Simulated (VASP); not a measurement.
SbS, 4 atoms in the cell. The typed cell holds 4 atoms: a = 3.869 Å, b = 5.008 Å, c = 10.362 Å, α = 83.91°, β = 87.94°, γ = 89.42°. 

| Item | Value |
| --- | --- |
| Program | VASP 6.6.1 |
| Task | single point |
| Functional | PBE |
| Potentials or basis | VASP PAW PBE potentials, release 64 (Sb, S) |
| Cutoff | 500 eV |
| k mesh | 4 × 4 × 2 |
| Occupations | gaussian, width 0.1 eV |
| Spin | no spin polarisation |
| Dipole correction | no |
| Further INCAR settings | ALGO = Normal; EDIFF = 1e-06; NBANDS = 19 |

Potentials or basis: VASP PAW PBE potentials, release 64 (Sb, S).

Run with:

```sh
$ cat potpaw_PBE.64/Sb/POTCAR potpaw_PBE.64/S/POTCAR > POTCAR
$ mpirun -np 1 vasp_std > vasp.out
```

Hardware: 1 thread of Intel Xeon 8481C, with other jobs on the host.

How long does it take, and how much memory?

Run time: 100 s on 1 thread of Intel Xeon 8481C (shared host), peak memory 0.3 GiB. Counts: scf iterations 16, k points 20.
